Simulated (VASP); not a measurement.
A run of VASP 6.6.1 is set up as follows.

The input INCAR:

```
PREC = Accurate
ENCUT = 400
EDIFF = 1E-8
ISMEAR = -1
SIGMA = 0.08
LREAL = False
LASPH = True
NELM = 200
ALGO = Normal
ISIF = 2
LWAVE = False
LCHARG = False
MAGMOM = 0 0 1.5 0 0 1.5
LORBIT = 11
LSORBIT = True
GGA_COMPAT = False
LORBMOM = True
LMAXMIX = 4
GGA = PE
LEFG = True
NBANDS = 38
```

File KPOINTS:

```
Automatic mesh
0
Gamma
  10 10 10
```

The input POSCAR:

```
V
1.0
    0.0000000000      2.7334772468      2.7334772468
    2.7334772468      0.0000000000      2.7334772468
    2.7334772468      2.7334772468      0.0000000000
V
2
Direct
    0.0000000000      0.0000000000      0.0000000000
    0.2500000000      0.2500000000      0.2500000000
```

Potentials or basis: VASP PAW PBE potentials, release 64 (V_sv).

The run is started by

```sh
$ cat potpaw_PBE.64/V_sv/POTCAR > POTCAR
$ mpirun -np 1 vasp_ncl > vasp.out
```

**Question.** Predict the pressure.

**Answer.** -0.8 GPa.

**Question.** Predict the net moment.

**Answer.** 3.75 μB per cell.

Moments on the atoms (μB; x, y, z):
```
V   0.00 0.00 1.70
V   0.00 0.00 1.70
```

Run time: the VASP run behind this (2 atoms in its input) needed 18 min of wall time on one MPI rank of Intel Xeon 8259CL. The host was shared with other jobs.
